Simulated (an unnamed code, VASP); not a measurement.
# One calculation of ZnS, two programs

```
Zn S
1.0
     3.83235    0.00000    0.00000
    -1.91618    3.31892    0.00000
     0.00000    0.00000    6.28914
Zn S
2 2
Direct
  0.33333 0.66667 0.00539
  0.66667 0.33333 0.50539
  0.33333 0.66667 0.37961
  0.66667 0.33333 0.87961
```

Alike in both runs: functional r2SCAN; k mesh 12 × 12 × 6; occupations fermi-dirac, width 0.02 eV; no spin polarisation.

The unnamed code relaxed the structure, and its values are those at the end. VASP's run is a single point on that final structure, the one shown.

|  | VASP | unnamed code |
| --- | --- | --- |
| version | VASP 6.6.1 | unnamed code |
| potentials or method | VASP PAW PBE potentials, release 64 (Zn, S) | PAW plane waves |
| plane-wave cutoff (eV) | 520 | 500 |
| valence electrons in the cell | 36 | 36 |

VASP gave:

| Property | Result |
| --- | --- |
| gap on the k mesh at the Fermi level (eV) | 2.69 |
| pressure (GPa) | -1.5 |
| rms of the force components (eV/Å) | 0.006 |

Question: Which values does the unnamed code return?

Answer: gap on the k mesh at the Fermi level (eV): 2.68; pressure (GPa): -1.5; rms of the force components (eV/Å): 0.003.

VASP's potentials were made for PBE, not for r2SCAN. The unnamed code's warnings: stress scf threshold loose.

Cost of the runs:

- unnamed code: 31 s of wall time on 2 threads of an Intel Xeon 6975P-C (Granite Rapids), started by `dft run input.yaml --threads 2 --pin off --max-ram 5120MiB --backend cpu --events-out ev --progress --plain --runs-dir out`.

Each time is that of a single run on a shared host, so it is rough. The unnamed code's time covers its whole relaxation, of 2 steps. The unnamed code was a development build. These times show the scale of the cost.
